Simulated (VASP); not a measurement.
Wanted: the native input for a VASP 6.6.1 run.

```
Task                   : single point
Functional             : PBE
Dispersion             : D4
Potentials or basis    : VASP PAW PBE potentials, release 64 (O_h, C_h)
Cutoff                 : 1340 eV
k mesh                 : 9 × 9 × 9
Occupations            : fermi-dirac, width 0.05 eV
Spin                   : no spin polarisation
Dipole correction      : no
Further INCAR settings : ALGO = Normal; EDIFF = 1e-06; NBANDS = 25
```

The structure of CO2 lies in POSCAR:

```
CO2
1.0
   -1.9665730248      1.9665730248      2.9867518244
    1.9665730248     -1.9665730248      2.9867518244
    1.9665730248      1.9665730248     -2.9867518244
O C
4 2
Direct
    0.8750000000      0.9575468462      0.5825468462
    0.3750000000      0.2924531538      0.4174531538
    0.0424531538      0.6250000000      0.9174531538
    0.7075468462      0.1250000000      0.0825468462
    0.0000000000      0.0000000000      0.0000000000
    0.7500000000      0.2500000000      0.5000000000
```

One way to write it, as run:

INCAR

```
  PREC = Accurate
  ENCUT = 1340
  EDIFF = 1E-6
  ISMEAR = -1
  SIGMA = 0.05
  LREAL = F
  LASPH = T
  NELM = 120
  ALGO = Normal
  ISIF = 2
  LWAVE = F
  LCHARG = F
  GGA = PE
  IVDW = 13
  NBANDS = 25
  GGA_COMPAT = F
```

KPOINTS

```
Automatic mesh
0
Gamma
  9 9 9
```

Potentials or basis: VASP PAW PBE potentials, release 64 (O_h, C_h).

The run is started by

```bash
$ cat potpaw_PBE.64/O_h/POTCAR potpaw_PBE.64/C_h/POTCAR > POTCAR
$ mpirun -np 1 vasp_std > vasp.out
```

Results of the run:

| Property | Result |
| --- | --- |
| Pressure | -0.4 GPa |
| Largest force | 0.004 eV/Å |
| Band gap on the k mesh | 7.73 eV (least direct gap 8.13 eV) |
| Dispersion energy per atom | -0.129 eV |

Run time: 5.7 min on 1 thread of Intel(R) Xeon(R) Platinum 8375C CPU @ 2.90GHz (Ice Lake), on a shared host, peak memory 0.51 GiB.
